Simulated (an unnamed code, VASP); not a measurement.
## One calculation of C, two programs

Contents of INCAR:

```
SYSTEM = C
  PREC = Accurate
  ENCUT = 520
  EDIFF = 1E-6
  ISMEAR = 0
  SIGMA = 0.05
  LREAL = .False.
  LASPH = .True.
  NELM = 100
  ALGO = Normal
  ISIF = 2
  LWAVE = .False.
  LCHARG = .False.
  GGA = PE
  IVDW = 12
  NBANDS = 11
```

File KPOINTS:

```
regular mesh
0
Gamma
  15 15 15
  0 0 0
```

Contents of POSCAR:

```
C
1.0
    1.2324809262      0.7115731945      3.3609366220
   -1.2324809262      0.7115731945      3.3609366220
    0.0000000000     -1.4231463891      3.3609366220
C
2
Direct
    0.1607317406      0.1607317406      0.1712717667
    0.8392682594      0.8392682594      0.8287282333
```

Input for the unnamed code:

```yaml
crystal:
  lattice:
    - [1.2324809262, 0.7115731945, 3.360936622]
    - [-1.2324809262, 0.7115731945, 3.360936622]
    - [0.0, -1.4231463891, 3.360936622]
  atoms:
    - { symbol: C, position: [0.1607317406, 0.1607317406, 0.1712717667] }
    - { symbol: C, position: [0.8392682594, 0.8392682594, 0.8287282333] }
basis:
  ecutwfc: 520.0
kpoints:
  mp_grid: { grid: [15, 15, 15] }
hamiltonian:
  xc: pbe
  pseudopotentials: { kind: paw, paw: { folder: soft_1 } }
  dispersion: d3bj
scf:
  occupations: { method: gaussian, width: 0.05 }
output:
  forces: true
  stress: true
  eigenvalues: true
```

Change from the starting cell: mode 4 frozen in at -0.024 Å and mode 6 at -0.015 Å (largest displacements).

Alike in both runs: task single point; functional PBE; dispersion D3(BJ); k mesh 15 × 15 × 15; occupations gaussian, width 0.05 eV; no spin polarisation.

```csv
,VASP,unnamed code
version,VASP 6.6.1,unnamed code
potentials or method,"VASP PAW PBE potentials, release 64 (C)","scalar-relativistic, plane waves, PAW"
plane-wave cutoff (eV),520,520
valence electrons in the cell,8,8
```

The unnamed code gave:

| Property | Result |
| --- | --- |
| gap on the k mesh at the Fermi level (eV) | 0.30 |
| least direct gap on the mesh (eV) | 0.30 |
| pressure (GPa) | 0.3 |
| traceless stress, the component that is largest in VASP (GPa) | 3.57 |
| rms of the force components (eV/Å) | 1.066 |

Which values does VASP return?

gap on the k mesh at the Fermi level (eV): 0.30; least direct gap on the mesh (eV): 0.30; pressure (GPa): 0.7; traceless stress, the component that is largest in VASP (GPa): 3.89; rms of the force components (eV/Å): 1.066.

Atom by atom the forces differ by 0.002 eV/Å (rms over components).

Time and hardware:

- unnamed code: 4.7 s of wall time on 1 thread of an AMD EPYC 9R45 (Zen 5), started by `dft run input.yaml --threads 1 --pin off --max-ram 2048MiB --backend cpu --events-out ev --progress --plain --runs-dir out`.

Each run was timed once on a shared host, so it is rough. A run may also have computed things that aren't shown. The unnamed code was a development build.
